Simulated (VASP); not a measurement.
# Sc3Ti4O (P-43m) in VASP: single point with PBE

Aim: the single point of Sc3Ti4O with PBE.

Everything below comes from runs of VASP 6.6.1. Logs are shortened: lines on timing, memory, paths and dates and some standing lists are left out, and cuts for length are marked.

### 1 The cell of the first run

The structure is cubic, space group P-43m (No. 215). Conventional cell: a = 6.933 Å, b = 6.933 Å, c = 6.933 Å, α = 90.00°, β = 90.00°, γ = 90.00°. Sc (site symmetry -42m) has 4 Ti at 2.83 Å and 2 O at 3.47 Å within 3.7 Å. Within 2.5 Å of Ti (site symmetry 3m) lie 1 O at 1.87 Å. Within 2.5 Å of O (site symmetry -43m) lie 4 Ti at 1.87 Å.

The cell was generated, and may not be a known phase.

### 2 Single point, PBE, collinear spin

INCAR

```
  PREC = Accurate
  ENCUT = 600
  EDIFF = 1E-6
  ISMEAR = 0
  SIGMA = 0.2
  LREAL = False
  LASPH = True
  NELM = 200
  ALGO = Normal
  ISIF = 2
  LWAVE = False
  LCHARG = False
  ISPIN = 2
  MAGMOM = 0 0 0 1 1 1 1 0
  LORBIT = 11
  LMAXMIX = 4
  GGA = PE
  NBANDS = 58
  GGA_COMPAT = False
```

KPOINTS

```
regular mesh
0
Gamma
  3 3 3
```

POSCAR

```
Sc3Ti4O
1.0
    6.9333816246      0.0000000000      0.0000000000
    0.0000000000      6.9333816246      0.0000000000
    0.0000000000      0.0000000000      6.9333816246
Sc Ti O
3 4 1
Direct
    0.0000000000      0.0000000000      0.5000000000
    0.0000000000      0.5000000000      0.0000000000
    0.5000000000      0.0000000000      0.0000000000
    0.1555701211      0.1555701211      0.1555701211
    0.1555701211      0.8444298789      0.8444298789
    0.8444298789      0.1555701211      0.8444298789
    0.8444298789      0.8444298789      0.1555701211
    0.0000000000      0.0000000000      0.0000000000
```

Potentials or basis: VASP PAW PBE potentials, release 64 (Sc_sv, Ti_sv, O).

Started as:

```bash
cat potpaw_PBE.64/Sc_sv/POTCAR potpaw_PBE.64/Ti_sv/POTCAR potpaw_PBE.64/O/POTCAR > POTCAR
mpirun -np 1 vasp_std > vasp.out
```

OUTCAR:

```text
PREC = Accurate
   ENCUT = 600
   EDIFF = 1E-6
   ISMEAR = 0
   LREAL = False
   LASPH = True
   NELM = 200
   ISIF = 2
   ISPIN = 2
   LORBIT = 11
   GGA = PE

 ion  position               nearest neighbor table
   1  0.000  0.000  0.500-   4 2.83   5 2.83   6 2.83   7 2.83
   2  0.000  0.500  0.000-   4 2.83   5 2.83   6 2.83   7 2.83
   3  0.500  0.000  0.000-   4 2.83   5 2.83   6 2.83   7 2.83
   4  0.156  0.156  0.156-   8 1.87   2 2.83   3 2.83   1 2.83
   5  0.156  0.844  0.844-   8 1.87   2 2.83   3 2.83   1 2.83
   6  0.844  0.156  0.844-   8 1.87   2 2.83   3 2.83   1 2.83
   7  0.844  0.844  0.156-   8 1.87   2 2.83   3 2.83   1 2.83
   8  0.000  0.000  0.000-   4 1.87   5 1.87   6 1.87   7 1.87

  LATTYP: Found a simple cubic cell.
 ALAT       =     6.9333816246

  Lattice vectors:

 A1 = (   6.9333816246,   0.0000000000,   0.0000000000)
 A2 = (   0.0000000000,   6.9333816246,   0.0000000000)
 A3 = (   0.0000000000,   0.0000000000,   6.9333816246)

Analysis of symmetry for initial positions (statically):
=====================================================================
 Subroutine PRICEL returns:
 Original cell was already a primitive cell.

 Routine SETGRP: Setting up the symmetry group for a
 simple cubic supercell.

 Subroutine GETGRP returns: Found 24 space group operations
 (whereof 24 operations were pure point group operations)
 out of a pool of 48 trial point group operations.

The static configuration has the point symmetry T_d .

Analysis of symmetry for dynamics (positions and initial velocities):
=====================================================================
 Subroutine PRICEL returns:
 Original cell was already a primitive cell.

 Routine SETGRP: Setting up the symmetry group for a
 simple cubic supercell.

 Subroutine GETGRP returns: Found 24 space group operations
 (whereof 24 operations were pure point group operations)
 out of a pool of 48 trial point group operations.

The dynamic configuration has the point symmetry T_d .

Analysis of structural, dynamic, and magnetic symmetry:
=====================================================================
 Subroutine PRICEL returns:
 Original cell was already a primitive cell.

 Routine SETGRP: Setting up the symmetry group for a
 simple cubic supercell.

 Subroutine GETGRP returns: Found 24 space group operations
 (whereof 24 operations were pure point group operations)
 out of a pool of 48 trial point group operations.

The overall configuration has the point symmetry T_d .

 Subroutine INISYM returns: Found 24 space group operations
 (whereof 24 operations are pure point group operations),
 and found     1 'primitive' translations

----------------------------------------------------------------------------------------

                                     Primitive cell

  volume of cell :     333.3000

  direct lattice vectors                    reciprocal lattice vectors
     6.933381625  0.000000000  0.000000000     0.144229765  0.000000000  0.000000000
     0.000000000  6.933381625  0.000000000     0.000000000  0.144229765  0.000000000
     0.000000000  0.000000000  6.933381625     0.000000000  0.000000000  0.144229765

  length of vectors
     6.933381625  6.933381625  6.933381625     0.144229765  0.144229765  0.144229765

  position of ions in fractional coordinates (direct lattice)
     0.000000000  0.000000000  0.500000000
     0.000000000  0.500000000  0.000000000
     0.500000000  0.000000000  0.000000000
     0.155570121  0.155570121  0.155570121
     0.155570121  0.844429879  0.844429879
     0.844429879  0.155570121  0.844429879
     0.844429879  0.844429879  0.155570121
     0.000000000  0.000000000  0.000000000

  ion indices of the primitive-cell ions
   primitive index   ion index
                 1           1
                 2           2
                 3           3
                 4           4
                 5           5
                 6           6
                 7           7
                 8           8

[... 33 lines left out ...]
   number of dos      NEDOS =    301   number of ions     NIONS =      8
   total plane-waves  NPLWV = 175616
   dimension x,y,z NGX =    56 NGY =   56 NGZ =   56
   dimension x,y,z NGXF=   112 NGYF=  112 NGZF=  112
   ions per type =               3   4   1
   NGX,Y,Z   is equivalent  to a cutoff of  13.43, 13.43, 13.43 a.u.
   NGXF,Y,Z  is equivalent  to a cutoff of  26.85, 26.85, 26.85 a.u.
 SYSTEM =  unknown system
   PREC   = accura    normal or accurate (medium, high low for compatibility)
   ISTART =      0    job   : 0-new  1-cont  2-samecut
   ICHARG =      2    charge: 1-file 2-atom 10-const
   ISPIN  =      2    spin polarized calculation?
   LNONCOLLINEAR =      F non collinear calculations
   LSORBIT =      F    spin-orbit coupling
   LASPH  =      T    aspherical Exc in radial PAW
   ENCUT  =  600.0 eV  44.10 Ry    6.64 a.u.  13.85 13.85 13.85*2*pi/ulx,y,z
   NELM   =    200;   NELMIN=  2; NELMDL= -5     # of ELM steps
   EDIFF  = 0.1E-05   stopping-criterion for ELM
   LREAL  =      F    real-space projection
   EDIFFG = 0.1E-04   stopping-criterion for IOM
   NSW    =      0    number of steps for IOM
   IBRION =     -1    ionic relax: 0-MD 1-quasi-New 2-CG
   NFREE  =      0    steps in history (QN), initial steepest desc. (CG)
   ISIF   =      2    stress and relaxation
   ISYM   =      2    0-nonsym 1-usesym 2-fastsym
   POTIM  = 0.5000    time-step for ionic-motion
   TEBEG  =    0.0;   TEEND  =   0.0 temperature during run
   PSTRESS=    0.0 pullay stress
   NELECT =      87.0000    total number of electrons
   NUPDOWN=      -1.0000    fix difference up-down
   EMIN   =  10.00;   EMAX   =-10.00  energy-range for DOS
   EFERMI =   0.00;   METHOD = LEGACY
   ISMEAR =     0;   SIGMA  =   0.20  broadening in eV -4-tet -1-fermi 0-gaus
   EFERMI_NEDOS =   21; number of points for ismear=-14 and -15
   IALGO  =     38    algorithm
   IMIX   =      4    mixing-type and parameters
     AMIX     =   0.40;   BMIX     =  1.00
     AMIX_MAG =   1.60;   BMIX_MAG =  1.00
  volume/ion in A,a.u.               =      41.66       281.15
  Fermi-wavevector in a.u.,A,eV,Ry     =   1.046252  1.977129 14.893515  1.094642
  Thomas-Fermi vector in A             =   2.181082
   LORBIT       =     11    0 simple, 1 ext, 2 COOP (PROOUT), +10 PAW based schemes
   GGA     = PE    functional components
   LHFCALC =     F    Hartree Fock is set to
   AEXX    =    0.0000 exact exchange contribution
   IVDW    =     0    specifies the selected vdW correction
   LEPSILON=     F    determine dielectric tensor
   LRPA    =     F    only Hartree local field effects (RPA)
 spin polarized calculation
 Gauss-broadening in eV      SIGMA  =   0.20
  energy-cutoff  :      600.00
  volume of cell :      333.30
 maximum number of plane-waves:     11161
 NGX is ok and might be reduce to    56
   NGX = 27   NGY = 27   NGZ = 27

 number of electron      87.0000003 magnetization       4.7869709

 Free energy of the ion-electron system (eV)
  ---------------------------------------------------
  ext. energy  EPLUGINS =         0.00000000
  ---------------------------------------------------
  free energy    TOTEN  =       -45.72775807 eV

  energy without entropy =      -45.35950595  energy(sigma->0) =      -45.54363201

 E-fermi :   0.9359     XC(G=0):  -6.8536

 val. band max:        0.9109181934   @ k =   0.0000   0.0000   0.0000
 cond. band min:       0.9563427760   @ k =   0.3333   0.3333   0.3333
 fundamental gap:      0.0454245826
 Fermi energy:         0.9359152649

 spin component 1

 k-point     1 :       0.0000    0.0000    0.0000
  band No.  band energies     occupation
      1     -56.2026      1.00000
      2     -56.1694      1.00000
      3     -56.1694      1.00000
      4     -56.1694      1.00000
      5     -48.9600      1.00000
      6     -48.9600      1.00000
[... 221 lines left out ...]
     54       1.4453      0.00016
     55       1.4722      0.00007
 Fermi energy:         0.9359152649

 spin component 2

 k-point     1 :       0.0000    0.0000    0.0000
  band No.  band energies     occupation
      1     -55.6827      1.00000
      2     -55.6489      1.00000
      3     -55.6489      1.00000
      4     -55.6489      1.00000
      5     -48.6731      1.00000
      6     -48.6731      1.00000
[... 221 lines left out ...]
     54       1.8886      0.00000
     55       1.9815      0.00000
 [bands above 55 left out]

------------------------ aborting loop because EDIFF is reached ----------------------------------------

  FORCE on cell =-STRESS in cart. coord.  units (eV):
  Direction    XX          YY          ZZ          XY          YZ          ZX
  --------------------------------------------------------------------------------------
  -------------------------------------------------------------------------------------
  Total        2.6240317      2.6240317      2.6240317      0.0000000      0.0000000      0.0000000
  in kB       12.6137538     12.6137538     12.6137538      0.0000000      0.0000000      0.0000000
  external PRESSURE =      12.6137538 kB  Pullay stress =       0.0000000 kB

 VOLUME and BASIS-vectors are now :
 -----------------------------------------------------------------------------
  energy-cutoff  :      600.00
  volume of cell :      333.30
      direct lattice vectors                 reciprocal lattice vectors
     6.933381625  0.000000000  0.000000000     0.144229765  0.000000000  0.000000000
     0.000000000  6.933381625  0.000000000     0.000000000  0.144229765  0.000000000
     0.000000000  0.000000000  6.933381625     0.000000000  0.000000000  0.144229765

 POSITION                                       TOTAL-FORCE (eV/Angst)
 -----------------------------------------------------------------------------------
      0.00000      0.00000      3.46669         0.000000      0.000000      0.000000
      0.00000      3.46669      0.00000         0.000000     -0.000000      0.000000
      3.46669      0.00000      0.00000         0.000000      0.000000      0.000000
      1.07863      1.07863      1.07863         0.251514      0.251514      0.251514
      1.07863      5.85475      5.85475         0.251514     -0.251514     -0.251514
      5.85475      1.07863      5.85475        -0.251514      0.251514     -0.251514
      5.85475      5.85475      1.07863        -0.251514     -0.251514      0.251514
      0.00000      0.00000      0.00000         0.000000      0.000000      0.000000
 -----------------------------------------------------------------------------------
    total drift:                               -0.000000     -0.000000     -0.000000

  FREE ENERGIE OF THE ION-ELECTRON SYSTEM (eV)
  ---------------------------------------------------
  free  energy   TOTEN  =       -45.7277580730 eV

  energy  without entropy=      -45.3595059516  energy(sigma->0) =      -45.54363201

 total charge

# of ion       s       p       d       tot
------------------------------------------
    1        2.308   6.042   1.095   9.445
    2        2.308   6.042   1.095   9.445
    3        2.308   6.042   1.095   9.445
    4        2.241   6.046   2.065  10.352
    5        2.241   6.046   2.065  10.352
    6        2.241   6.046   2.065  10.352
    7        2.241   6.046   2.065  10.352
    8        1.583   3.584   0.000   5.167
--------------------------------------------------
tot         17.469  45.896  11.544  74.908

 magnetization (x)

# of ion       s       p       d       tot
------------------------------------------
    1        0.035   0.023   0.323   0.380
    2        0.035   0.023   0.323   0.380
    3        0.035   0.023   0.323   0.380
    4        0.018   0.016   0.528   0.562
    5        0.018   0.016   0.528   0.562
    6        0.018   0.016   0.528   0.562
    7        0.018   0.016   0.528   0.562
    8       -0.002  -0.015   0.000  -0.017
--------------------------------------------------
tot          0.173   0.117   3.083   3.373
```

Run time: 9 min. Hardware: 1 thread of Oxide Virtual Turin-like, shared host; peak memory 0.62 GiB.

What came out:

| Quantity | Value |
| --- | --- |
| Free energy | -45.7278 eV |
| Pressure | 1.3 GPa |
| Largest force | 0.436 eV/Å |
| Net moment | 4.79 μB per cell |
| Site moments | Sc +0.38; Ti +0.56; O -0.02 μB |
| Valence electrons inside the program's atomic spheres | Sc 9.45; Ti 10.35; O 5.17 |

Forces on the atoms (eV/Å):
```
Sc   0.000  0.000  0.000
Sc   0.000  0.000  0.000
Sc   0.000  0.000  0.000
Ti   0.252  0.252  0.252
Ti   0.252 -0.252 -0.252
Ti  -0.252  0.252 -0.252
Ti  -0.252 -0.252  0.252
O    0.000  0.000  0.000
```
